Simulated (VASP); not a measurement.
Runs of VASP 6.6.1 on Ru. The structure is that of space group P6_3/mmc (No. 194), or close to it. The cells are those of the table. 

```tsv
task	level	potentials or basis	cell	k mesh	cutoff (eV)	gap on the mesh (eV)	pressure (GPa)
single point	PBEsol	VASP PAW PBE potentials, release 64 (Ru_pv)	a = 2.706, b = 2.706, c = 4.282 Å, angles 90.0, 90.0, 120.0°, 2 atoms	14 × 14 × 8	500	none	-6.2
single point	PBEsol	VASP PAW PBE potentials, release 64 (Ru_pv)	a = 2.688, b = 2.688, c = 4.253 Å, angles 90.0, 90.0, 120.0°, 2 atoms	14 × 14 × 8	500	none	0.5
electric field gradients	r2SCAN	VASP PAW PBE potentials, release 64 (Ru_pv)	a = 2.706, b = 2.706, c = 4.282 Å, angles 90.0, 90.0, 120.0°, 2 atoms	14 × 14 × 8	440	none	(b)
electric field gradients	PBEsol	VASP PAW PBE potentials, release 64 (Ru_pv)	a = 2.706, b = 2.706, c = 4.282 Å, angles 90.0, 90.0, 120.0°, 2 atoms	12 × 12 × 7	400	none	-7.3
electric field gradients	LDA	VASP PAW LDA potentials, release 64 (Ru_pv)	a = 2.706, b = 2.706, c = 4.282 Å, angles 90.0, 90.0, 120.0°, 2 atoms	14 × 14 × 8	400	none	(a)
```

Alike in all rows: no spin polarisation; smearing fermi-dirac 0.05 eV.

Task: Fill in the values left out.

Result: (a) -12.3; (b) -0.7.

Caveats: the PAW data sets were made with another functional, which shifts forces and pressure a little (at least some runs); the cell stands under tension (at least some runs); an empty level that is flat over the whole mesh can mark a ghost state of the potentials, or a narrow d or f band (at least some runs).

A k mesh can miss the band edges, and the runs leave out spin-orbit coupling on Ru.

A gap of «none» marks levels without a gap at the run's occupations.

Cost: 5 timed runs behind this (inputs of 2 atoms) took 20 s to 4 min of wall time each (median 42 s), on one MPI rank of Intel Xeon (Emerald Rapids) or Intel Xeon 8481C. Launch command: `mpirun -np 1 vasp_std > vasp.out`. The machines were shared with other jobs.
